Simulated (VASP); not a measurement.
Write the native input for VASP 6.6.1 that does the following.

```
Task                   : single point
Functional             : LDA
Potentials or basis    : VASP PAW LDA potentials, release 64 (Fe)
Cutoff                 : 520 eV
k mesh                 : 17 × 17 × 9
Occupations            : fermi-dirac, width 0.1 eV
Spin                   : no spin polarisation
Dipole correction      : no
Further INCAR settings : ALGO = Normal; EDIFF = 1e-07; NBANDS = 15
```

The structure of Fe lies in POSCAR:

```
Fe
1.0
    2.3755641191      0.0000000000      0.0000000000
   -1.1877820596      2.0572988754      0.0000000000
    0.0000000000      0.0000000000      3.7542975085
Fe
2
Direct
    0.3333333333      0.6666666667      0.2500000000
    0.6666666667      0.3333333333      0.7500000000
```

This isn't the form of Fe at room conditions, which is bcc.

These files were run (other wordings do the same):

INCAR

```
PREC = Accurate
ENCUT = 520
EDIFF = 1E-7
ISMEAR = -1
SIGMA = 0.1
LREAL = F
LASPH = T
NELM = 60
ALGO = Normal
ISIF = 2
LWAVE = F
LCHARG = F
NBANDS = 15
```

KPOINTS

```
Automatic mesh
0
Gamma
  17 17 9
```

Potentials or basis: VASP PAW LDA potentials, release 64 (Fe).

Command:

```console
$ cat potpaw_LDA.64/Fe/POTCAR > POTCAR
$ mpirun -np 1 vasp_std > vasp.out
```

It gave:

- Pressure: 15.2 GPa
- Band gap on the k mesh: zero (bands 8 and 9 overlap by 2.21 eV)

Caveat: the cell stands under pressure; the run has no spin polarisation.

Run time: 52 s on 1 thread of Intel Xeon 8259CL, with other jobs on the host, peak memory 0.15 GiB.
